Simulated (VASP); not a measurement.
# InAs (F-43m) in VASP: notebook

InAs is run at these levels: PBEsol; tasks: single point.

All numbers are computed with VASP 6.6.1; they aren't measurements. Logs are shortened: lines on timing, memory, paths and dates and some standing lists are left out, and cuts for length are marked.

**1. The cell of the first run**

Symmetry: F-43m, No. 216, cubic system. Conventional cell: a = 6.052 Å, b = 6.052 Å, c = 6.052 Å, α = 90.00°, β = 90.00°, γ = 90.00°. Within 3.5 Å of In (site symmetry -43m) lie 4 As at 2.62 Å. Within 3.5 Å of As (site symmetry -43m) lie 4 In at 2.62 Å.

**2. Single point, PBEsol**

INCAR

```
PREC     = Accurate       # precision mode
ENCUT    = 500            # plane-wave cutoff, eV
EDIFF    = 1E-6           # SCF threshold, eV
ISMEAR   = 0              # smearing method
SIGMA    = 0.05           # smearing width, eV
LREAL    = False          # projectors in reciprocal space
LASPH    = True           # aspherical terms in the spheres
NELM     = 120            # most SCF steps
ALGO     = Normal         # electronic algorithm
ISIF     = 2              # what is computed and relaxed
LWAVE    = False          # write WAVECAR
LCHARG   = False          # write CHGCAR
GGA      = PS             # functional
NBANDS   = 16             # bands
GGA_COMPAT= False
```

KPOINTS

```
regular mesh
0
Gamma
  6 6 6
```

POSCAR

```
InAs
1.0
    0.0000000000      3.0258900125      3.0258900125
    3.0258900125      0.0000000000      3.0258900125
    3.0258900125      3.0258900125      0.0000000000
In As
1 1
Direct
    0.0000000000      0.0000000000      0.0000000000
    0.2500000000      0.2500000000      0.2500000000
```

Potentials or basis: VASP PAW PBE potentials, release 64 (In_d, As).

Command:

```bash
> cat potpaw_PBE.64/In_d/POTCAR potpaw_PBE.64/As/POTCAR > POTCAR
> mpirun -np 1 vasp_std > vasp.out
```

OUTCAR:

```text
PREC = Accurate
   ENCUT = 500
   EDIFF = 1E-6
   ISMEAR = 0
   LREAL = False
   LASPH = True
   NELM = 120
   ISIF = 2
   GGA = PS

 ion  position               nearest neighbor table
   1  0.000  0.000  0.000-   2 2.62   2 2.62   2 2.62   2 2.62
   2  0.250  0.250  0.250-   1 2.62   1 2.62   1 2.62   1 2.62

  LATTYP: Found a face centered cubic cell.
 ALAT       =     6.0517800250

  Lattice vectors:

 A1 = (   0.0000000000,   3.0258900125,   3.0258900125)
 A2 = (   3.0258900125,   0.0000000000,   3.0258900125)
 A3 = (   3.0258900125,   3.0258900125,   0.0000000000)

Analysis of symmetry for initial positions (statically):
=====================================================================
 Subroutine PRICEL returns:
 Original cell was already a primitive cell.

 Routine SETGRP: Setting up the symmetry group for a
 face centered cubic supercell.

 Subroutine GETGRP returns: Found 24 space group operations
 (whereof 24 operations were pure point group operations)
 out of a pool of 48 trial point group operations.

The static configuration has the point symmetry T_d .

Analysis of symmetry for dynamics (positions and initial velocities):
=====================================================================
 Subroutine PRICEL returns:
 Original cell was already a primitive cell.

 Routine SETGRP: Setting up the symmetry group for a
 face centered cubic supercell.

 Subroutine GETGRP returns: Found 24 space group operations
 (whereof 24 operations were pure point group operations)
 out of a pool of 48 trial point group operations.

The dynamic configuration has the point symmetry T_d .

 Subroutine INISYM returns: Found 24 space group operations
 (whereof 24 operations are pure point group operations),
 and found     1 'primitive' translations

----------------------------------------------------------------------------------------

                                     Primitive cell

  volume of cell :      55.4102

  direct lattice vectors                    reciprocal lattice vectors
     0.000000000  3.025890013  3.025890013    -0.165240639  0.165240639  0.165240639
     3.025890013  0.000000000  3.025890013     0.165240639 -0.165240639  0.165240639
     3.025890013  3.025890013  0.000000000     0.165240639  0.165240639 -0.165240639

  length of vectors
     4.279254694  4.279254694  4.279254694     0.286205183  0.286205183  0.286205183

  position of ions in fractional coordinates (direct lattice)
     0.000000000  0.000000000  0.000000000
[... 68 lines left out ...]
   NELM   =    120;   NELMIN=  2; NELMDL= -5     # of ELM steps
   EDIFF  = 0.1E-05   stopping-criterion for ELM
   LREAL  =      F    real-space projection
   EDIFFG = 0.1E-04   stopping-criterion for IOM
   NSW    =      0    number of steps for IOM
   IBRION =     -1    ionic relax: 0-MD 1-quasi-New 2-CG
   NFREE  =      0    steps in history (QN), initial steepest desc. (CG)
   ISIF   =      2    stress and relaxation
   ISYM   =      2    0-nonsym 1-usesym 2-fastsym
   POTIM  = 0.5000    time-step for ionic-motion
   TEBEG  =    0.0;   TEEND  =   0.0 temperature during run
   PSTRESS=    0.0 pullay stress
   NELECT =      18.0000    total number of electrons
   NUPDOWN=      -1.0000    fix difference up-down
   EMIN   =  10.00;   EMAX   =-10.00  energy-range for DOS
   EFERMI =   0.00;   METHOD = LEGACY
   ISMEAR =     0;   SIGMA  =   0.05  broadening in eV -4-tet -1-fermi 0-gaus
   EFERMI_NEDOS =   21; number of points for ismear=-14 and -15
   IALGO  =     38    algorithm
   IMIX   =      4    mixing-type and parameters
     AMIX     =   0.40;   BMIX     =  1.00
     AMIX_MAG =   1.60;   BMIX_MAG =  1.00
  volume/ion in A,a.u.               =      27.71       186.96
  Fermi-wavevector in a.u.,A,eV,Ry     =   1.125389  2.126676 17.231773  1.266500
  Thomas-Fermi vector in A             =   2.262065
   LORBIT       =      0    0 simple, 1 ext, 2 COOP (PROOUT), +10 PAW based schemes
   GGA     = PS    functional components
   LHFCALC =     F    Hartree Fock is set to
   AEXX    =    0.0000 exact exchange contribution
   IVDW    =     0    specifies the selected vdW correction
   LEPSILON=     F    determine dielectric tensor
   LRPA    =     F    only Hartree local field effects (RPA)
 non-spin polarized calculation
 Gauss-broadening in eV      SIGMA  =   0.05
  energy-cutoff  :      500.00
  volume of cell :       55.41
 maximum number of plane-waves:      1420
   NGX = 15   NGY = 15   NGZ = 15

 number of electron      17.9999990 magnetization

 Free energy of the ion-electron system (eV)
  ---------------------------------------------------
  ext. energy  EPLUGINS =         0.00000000
  ---------------------------------------------------
  free energy    TOTEN  =        -8.46688531 eV

  energy without entropy =       -8.46652822  energy(sigma->0) =       -8.46670676

 E-fermi :   4.3718     XC(G=0):  -9.2711

 val. band max:        4.3565908596   @ k =   0.0000   0.0000   0.0000
 cond. band min:       5.2216888276   @ k =   0.5000   0.0000   0.0000
 fundamental gap:      0.8650979680
 Fermi energy:         4.3718192318

 k-point     1 :       0.0000    0.0000    0.0000
  band No.  band energies     occupation
      1      -9.9791      2.00000
      2      -9.9791      2.00000
      3      -9.9791      2.00000
      4      -9.8524      2.00000
      5      -9.8524      2.00000
      6      -7.5186      2.00000
[... 281 lines left out ...]
      3      -9.9032      2.00000
      4      -9.8747      2.00000
      5      -9.8389      2.00000
      6      -5.4553      2.00000
[... 8 lines left out ...]
     15      15.9415      0.00000
     16      16.1003      0.00000

------------------------ aborting loop because EDIFF is reached ----------------------------------------

  FORCE on cell =-STRESS in cart. coord.  units (eV):
  Direction    XX          YY          ZZ          XY          YZ          ZX
  --------------------------------------------------------------------------------------
  -------------------------------------------------------------------------------------
  Total        0.4102958      0.4102958      0.4102958      0.0000000      0.0000000      0.0000000
  in kB       11.8636464     11.8636464     11.8636464      0.0000000      0.0000000      0.0000000
  external PRESSURE =      11.8636464 kB  Pullay stress =       0.0000000 kB

 VOLUME and BASIS-vectors are now :
 -----------------------------------------------------------------------------
  energy-cutoff  :      500.00
  volume of cell :       55.41
      direct lattice vectors                 reciprocal lattice vectors
     0.000000000  3.025890013  3.025890013    -0.165240639  0.165240639  0.165240639
     3.025890013  0.000000000  3.025890013     0.165240639 -0.165240639  0.165240639
     3.025890013  3.025890013  0.000000000     0.165240639  0.165240639 -0.165240639

 POSITION                                       TOTAL-FORCE (eV/Angst)
 -----------------------------------------------------------------------------------
      0.00000      0.00000      0.00000        -0.000000     -0.000000     -0.000000
      1.51295      1.51295      1.51295         0.000000      0.000000      0.000000
 -----------------------------------------------------------------------------------
    total drift:                               -0.000000     -0.000000     -0.000000

  FREE ENERGIE OF THE ION-ELECTRON SYSTEM (eV)
  ---------------------------------------------------
  free  energy   TOTEN  =        -8.4668853070 eV

  energy  without entropy=       -8.4665282183  energy(sigma->0) =       -8.46670676
```

Run time: 15 s. Hardware: 1 thread of Intel Xeon 8481C, shared host; peak memory 0.18 GiB.

Results:

| Property | Result |
| --- | --- |
| Free energy | -8.4669 eV |
| Pressure | 1.2 GPa |
| Band gap on the k mesh | zero (filled and empty bands touch) |

Levels at points of the mesh, in eV from the Fermi level:
```tsv
k point	band 6	band 7	band 8	band 9	band 10	band 11	band 12	band 13
(0.00, 0.00, 0.00)	-11.89	-0.31	-0.02	-0.02	-0.02	3.83	3.83	3.83
(0.50, 0.00, 0.00)	-10.41	-5.82	-1.01	-1.01	0.85	4.60	4.60	6.69
(0.50, 0.50, 0.00)	-9.87	-5.89	-2.35	-2.35	1.42	1.96	9.05	9.18
```

Caveat: semilocal functionals underestimate gaps, and a narrow one can read as zero; the PAW data sets were made with another functional, which shifts forces and pressure a little; spin-orbit coupling is left out, which moves the levels of the heavy elements.

**3. Single point, PBEsol**

This run uses another cell than the first one, of 27.19 Å³/atom.

INCAR

```
SYSTEM = InAs
PREC = Accurate
ENCUT = 500
EDIFF = 1E-6
ISMEAR = 0
SIGMA = 0.05
LREAL = .FALSE.
LASPH = .TRUE.
NELM = 120
ALGO = Normal
ISIF = 2
LWAVE = .FALSE.
LCHARG = .FALSE.
GGA = PS
NBANDS = 16
GGA_COMPAT = .FALSE.
```

KPOINTS

```
Automatic mesh
0
G
  6 6 6
  0 0 0
```

POSCAR

```
InAs
1.0
    0.0000000000      3.0068402019      3.0068402019
    3.0068402019      0.0000000000      3.0068402019
    3.0068402019      3.0068402019      0.0000000000
In As
1 1
Direct
    0.0000000000      0.0000000000      0.0000000000
    0.2500000000      0.2500000000      0.2500000000
```

Potentials or basis: VASP PAW PBE potentials, release 64 (In_d, As).

Command:

```bash
> cat potpaw_PBE.64/In_d/POTCAR potpaw_PBE.64/As/POTCAR > POTCAR
> mpirun -np 1 vasp_std > vasp.out
```

It took 11 s on 1 thread of Intel Xeon (Emerald Rapids), shared host; peak memory 0.18 GiB.

It converged, with:

* Free energy: -8.4551 eV
* Pressure: 2.4 GPa
* Band gap on the k mesh: zero (filled and empty bands touch)

Levels at points of the mesh, in eV from the Fermi level:
| k point | band 5 | band 6 | band 7 | band 8 | band 9 | band 10 | band 11 | band 12 | band 13 | band 14 |
| --- | --- | --- | --- | --- | --- | --- | --- | --- | --- | --- |
| (0.00, 0.00, 0.00) | -14.26 | -12.02 | -0.22 | -0.02 | -0.02 | -0.02 | 3.84 | 3.84 | 3.84 | 7.36 |
| (0.50, 0.00, 0.00) | -14.25 | -10.47 | -5.92 | -1.04 | -1.04 | 0.89 | 4.61 | 4.61 | 6.71 | 8.98 |
| (0.50, 0.50, 0.00) | -14.23 | -9.91 | -5.98 | -2.42 | -2.42 | 1.39 | 1.96 | 9.17 | 9.32 | 9.32 |

Caveat: semilocal functionals underestimate gaps, and a narrow one can read as zero; the PAW data sets were made with another functional, which shifts forces and pressure a little; spin-orbit coupling is left out, which moves the levels of the heavy elements.

**4. Single point, PBEsol (28.23 Å³/atom)**

This run uses another cell than the first one, of 28.23 Å³/atom.

INCAR

```
SYSTEM = InAs
ALGO     = Normal         ! electronic algorithm
EDIFF    = 1E-6           ! SCF threshold, eV
ENCUT    = 500            ! plane-wave cutoff, eV
GGA      = PS             ! functional
GGA_COMPAT= .FALSE.      
ISIF     = 2              ! what is computed and relaxed
ISMEAR   = -1             ! smearing method
LASPH    = .TRUE.         ! aspherical terms in the spheres
LCHARG   = .TRUE.         ! write CHGCAR
LELF     = .TRUE.         ! ELF
LREAL    = .FALSE.        ! projectors in reciprocal space
LVHAR    = .TRUE.       
LWAVE    = .FALSE.        ! write WAVECAR
NBANDS   = 16             ! bands
NELM     = 120            ! most SCF steps
PREC     = Accurate       ! precision mode
SIGMA    = 0.15           ! smearing width, eV
```

KPOINTS

```
k-points
0
G
  8 8 8
  0 0 0
```

POSCAR

```
InAs
1.0
    0.0000000000      3.0448000000      3.0448000000
    3.0448000000      0.0000000000      3.0448000000
    3.0448000000      3.0448000000      0.0000000000
In As
1 1
Direct
    0.0000000000      0.0000000000      0.0000000000
    0.2500000000      0.2500000000      0.2500000000
```

Command:

```bash
> cat potpaw_PBE.64/In_d/POTCAR potpaw_PBE.64/As/POTCAR > POTCAR
> mpirun -np 1 vasp_std > vasp.out
```

Wall time 9.8 s (1 thread of Intel Xeon 8481C, shared host); peak memory 0.18 GiB.

It converged, with:

| Property | Result |
| --- | --- |
| Free energy | -8.4890 eV |
| Pressure | 0.0 GPa |
| Band gap on the k mesh | zero (filled and empty bands touch) |

Levels at points of the mesh, in eV from the Fermi level:
```tsv
k point	band 5	band 6	band 7	band 8	band 9	band 10	band 11	band 12	band 13	band 14
(0.00, 0.00, 0.00)	-14.48	-12.07	-0.70	-0.31	-0.31	-0.31	3.54	3.54	3.54	6.94
(0.50, 0.00, 0.00)	-14.47	-10.64	-6.02	-1.28	-1.28	0.52	4.30	4.30	6.38	8.49
(0.50, 0.50, 0.00)	-14.46	-10.12	-6.10	-2.58	-2.58	1.16	1.67	8.63	8.76	8.76
```

Caveat: semilocal functionals underestimate gaps, and a narrow one can read as zero; the PAW data sets were made with another functional, which shifts forces and pressure a little; spin-orbit coupling is left out, which moves the levels of the heavy elements.

**5. Single point, PBEsol**

This run uses another cell than the first one, of 28.23 Å³/atom.

INCAR

```
PREC = Accurate ; ENCUT = 500
EDIFF = 1E-6 ; ISMEAR = 0
SIGMA = 0.05 ; LREAL = False
LASPH = True ; NELM = 120
ALGO = Normal ; ISIF = 2
LWAVE = False ; LCHARG = False
GGA = PS ; NBANDS = 16
GGA_COMPAT = False
```

KPOINTS

```
Automatic mesh
0
Gamma
  6 6 6
```

POSCAR

```
InAs
1.0
    0.0000000000      3.0447999502      3.0447999502
    3.0447999502      0.0000000000      3.0447999502
    3.0447999502      3.0447999502      0.0000000000
In As
1 1
Direct
    0.0000000000      0.0000000000      0.0000000000
    0.2500000000      0.2500000000      0.2500000000
```

Potentials or basis: VASP PAW PBE potentials, release 64 (In_d, As).

Command:

```bash
> cat potpaw_PBE.64/In_d/POTCAR potpaw_PBE.64/As/POTCAR > POTCAR
> mpirun -np 1 vasp_std > vasp.out
```

OUTCAR:

```text
PREC = Accurate
   ENCUT = 500
   EDIFF = 1E-6
   ISMEAR = 0
   LREAL = False
   LASPH = True
   NELM = 120
   ISIF = 2
   GGA = PS

 ion  position               nearest neighbor table
   1  0.000  0.000  0.000-   2 2.64   2 2.64   2 2.64   2 2.64
   2  0.250  0.250  0.250-   1 2.64   1 2.64   1 2.64   1 2.64

  LATTYP: Found a face centered cubic cell.
 ALAT       =     6.0895999004

  Lattice vectors:

 A1 = (   0.0000000000,   3.0447999502,   3.0447999502)
[... 478 lines left out ...]

------------------------ aborting loop because EDIFF is reached ----------------------------------------

  FORCE on cell =-STRESS in cart. coord.  units (eV):
  Direction    XX          YY          ZZ          XY          YZ          ZX
  --------------------------------------------------------------------------------------
  -------------------------------------------------------------------------------------
  Total        0.0322482      0.0322482      0.0322482      0.0000000      0.0000000     -0.0000000
  in kB        0.9151861      0.9151861      0.9151861      0.0000000      0.0000000     -0.0000000
  external PRESSURE =       0.9151861 kB  Pullay stress =       0.0000000 kB

 VOLUME and BASIS-vectors are now :
 -----------------------------------------------------------------------------
  energy-cutoff  :      500.00
  volume of cell :       56.46
      direct lattice vectors                 reciprocal lattice vectors
     0.000000000  3.044799950  3.044799950    -0.164214401  0.164214401  0.164214401
     3.044799950  0.000000000  3.044799950     0.164214401 -0.164214401  0.164214401
     3.044799950  3.044799950  0.000000000     0.164214401  0.164214401 -0.164214401

 POSITION                                       TOTAL-FORCE (eV/Angst)
 -----------------------------------------------------------------------------------
      0.00000      0.00000      0.00000        -0.000000     -0.000000      0.000000
      1.52240      1.52240      1.52240         0.000000      0.000000     -0.000000
 -----------------------------------------------------------------------------------
    total drift:                               -0.000000     -0.000000     -0.000000

  FREE ENERGIE OF THE ION-ELECTRON SYSTEM (eV)
  ---------------------------------------------------
  free  energy   TOTEN  =        -8.4712542963 eV

  energy  without entropy=       -8.4708972076  energy(sigma->0) =       -8.47107575
```

stdout:

```text
POSCAR found type information on POSCAR InAs
 POSCAR found :  2 types and       2 ions
 scaLAPACK will be used
 -----------------------------------------------------------------------------
|                                                                             |
|                                                                             |
|     You enforced a specific xc type in the INCAR file but a different       |
|     I HOPE YOU KNOW WHAT YOU ARE DOING!                                     |
|                                                                             |
 -----------------------------------------------------------------------------

 LDA part: xc-table for (Slater+PW92), standard interpolation
 POSCAR, INCAR and KPOINTS ok, starting setup
 FFT: planning ... GRIDC
 FFT: planning ... GRID_SOFT
 FFT: planning ... GRID
 WAVECAR not read
 entering main loop
```

Run time: 13 s. Hardware: 1 thread of Intel Xeon 8481C, shared host; peak memory 0.18 GiB.

Results:

| Item | Value |
| --- | --- |
| Free energy | -8.4713 eV |
| Pressure | 0.1 GPa |
| Band gap on the k mesh | zero (filled and empty bands touch) |

Caveat: semilocal functionals underestimate gaps, and a narrow one can read as zero; the PAW data sets were made with another functional, which shifts forces and pressure a little; spin-orbit coupling is left out, which moves the levels of the heavy elements.

**6. Overview**

| cell | k mesh | smearing | gap on the mesh (eV) | pressure (GPa) |
| --- | --- | --- | --- | --- |
| a = 4.279 Å, angles 60.0°, 2 atoms | 6 × 6 × 6 | gaussian 0.05 eV | none | 1.2 |
| a = 4.252 Å, angles 60.0°, 2 atoms | 6 × 6 × 6 | gaussian 0.05 eV | none | 2.4 |
| a = 4.306 Å, angles 60.0°, 2 atoms | 8 × 8 × 8 | fermi-dirac 0.15 eV | none | 0.0 |
| a = 4.306 Å, angles 60.0°, 2 atoms | 6 × 6 × 6 | gaussian 0.05 eV | none | 0.1 |

Alike in all rows: task single point; level PBEsol; potentials or basis VASP PAW PBE potentials, release 64 (In_d, As); no spin polarisation; cutoff (eV) 500.

Caveats: semilocal functionals underestimate gaps, and a narrow one can read as zero; the PAW data sets were made with another functional, which shifts forces and pressure a little; spin-orbit coupling is left out, which moves the levels of the heavy elements.

Absolute energies hang on the potentials; compare differences alone.

The gap in the log of VASP goes by the Fermi energy; the results here count the filled bands.